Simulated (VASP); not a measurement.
A run of VASP 6.6.1:

Contents of POSCAR:

```
MgPd
1.0
    3.1600000000      0.0000000000      0.0000000000
    0.0000000000      3.1600000000      0.0000000000
    0.0000000000      0.0000000000      3.1600000000
Mg Pd
1 1
Direct
    0.0091352891      0.0091352891      0.0091352891
    0.5000000000      0.5000000000      0.5000000000
```

Contents of INCAR.step1:

```
PREC = Accurate
ENCUT = 520
ISMEAR = 0
SIGMA = 0.15
LREAL = False
LASPH = True
NELM = 100
NBANDS = 13
GGA = PE
ALGO = Normal
EDIFF = 1E-4
LWAVE = True
LCHARG = False
```

INCAR.step2

```
PREC = Accurate
ENCUT = 520
EDIFF = 1E-7
ISMEAR = 0
SIGMA = 0.15
LREAL = False
LASPH = True
NELM = 100
ALGO = Normal
ISIF = 2
LWAVE = False
LCHARG = False
METAGGA = R2SCAN
LMIXTAU = True
NBANDS = 13
ISTART = 1
```

KPOINTS

```
regular mesh
0
Gamma
  16 16 16
```

Potentials or basis: VASP PAW PBE potentials, release 64 (Mg, Pd).

Launch:

```console
$ cat potpaw_PBE.64/Mg/POTCAR potpaw_PBE.64/Pd/POTCAR > POTCAR
$ cp INCAR.step1 INCAR
$ mpirun -np 1 vasp_std > vasp.out
$ cp INCAR.step2 INCAR
$ mpirun -np 1 vasp_std > vasp.out
```

Hardware: 1 thread of Intel(R) Xeon(R) 6975P-C (Granite Rapids), on a shared host.

Estimate the wall time of this run.

Wall time 2.4 min on 1 thread of Intel(R) Xeon(R) 6975P-C (Granite Rapids), on a shared host, peak memory 0.31 GiB. Counts: k points 417.
